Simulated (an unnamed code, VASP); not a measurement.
## HfN: VASP beside the unnamed code

```
CELL_PARAMETERS angstrom
0.00000 2.25078 2.25078
2.25078 0.00000 2.25078
2.25078 2.25078 0.00000
ATOMIC_POSITIONS crystal
Hf 0.00000 0.00000 0.00000
N 0.43336 0.43336 0.56664
```

Alike in both runs: task single point; functional PBEsol; k mesh 22 × 22 × 22; occupations gaussian, width 0.15 eV; no spin polarisation.

|  | VASP | unnamed code |
| --- | --- | --- |
| version | VASP 6.6.1 | unnamed code |
| potentials or method | VASP PAW PBE potentials, release 64 (Hf_pv, N) | scalar-relativistic, plane waves, PAW |
| plane-wave cutoff (eV) | 600 | 420 |
| valence electrons in the cell | 15 | 31 |

```tsv
	VASP	unnamed code	unnamed code less VASP
gap on the k mesh at the Fermi level (eV)	none	none	-
pressure (GPa)	11.1	12.9	+1.74
traceless stress, the component that is largest in VASP (GPa)	25.29	25.05	-0.240
rms of the force components (eV/Å)	2.471	2.432	-0.0396
```

VASP's potentials were made for PBE, not for PBEsol. Atom by atom the forces differ by 0.040 eV/Å (rms over components). A gap of «none» marks a metal or a gap that the smearing closes. VASP's potentials hold 15 valence electrons a cell and the unnamed code's 31, so a difference there can come from the potentials and not from the codes.

Spin-orbit coupling is off throughout.

Time and hardware:

- unnamed code: 34 s of wall time on 2 threads of an AMD EPYC (Zen 3), started by `dft run input.yaml --threads 2 --pin off --max-ram 5120MiB --backend cpu --events-out ev --progress --plain --runs-dir out`.

Each run was timed once on a host shared with other jobs, which can slow it. A time includes anything else that the run computed. The unnamed code was a development build.
